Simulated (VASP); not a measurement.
Tl, 1 atom in the cell. Symmetry: Im-3m, No. 229, cubic system. Conventional cell: a = 3.912 Å, b = 3.912 Å, c = 3.912 Å, α = 90.00°, β = 90.00°, γ = 90.00°. Within 4.5 Å of Tl (site symmetry m-3m) lie 14 Tl at 3.39 to 3.91 Å. This isn't the form of Tl at room conditions, which is hcp.

- Program: VASP 6.6.1
- Task: single point
- Functional: RPBE
- Potentials or basis: VASP PAW PBE potentials, release 64 (Tl_d)
- Cutoff: 500 eV
- k mesh: 10 × 10 × 10
- Occupations: gaussian, width 0.1 eV
- Spin: no spin polarisation
- Dipole correction: no
- Further INCAR settings: ALGO = Normal; EDIFF = 1e-06; NBANDS = 12

Potentials or basis: VASP PAW PBE potentials, release 64 (Tl_d).

The run is started by

```bash
$ cat potpaw_PBE.64/Tl_d/POTCAR > POTCAR
$ mpirun -np 1 vasp_std > vasp.out
```

Hardware: 1 thread of AMD EPYC 7R13 Processor (Zen 3), with other jobs on the host.

Problem. How long does it take, and how much memory?

Solution. It took 12 s on 1 thread of AMD EPYC 7R13 Processor (Zen 3), on a shared host, peak memory 0.13 GiB. Counts: scf iterations 11, k points 47.
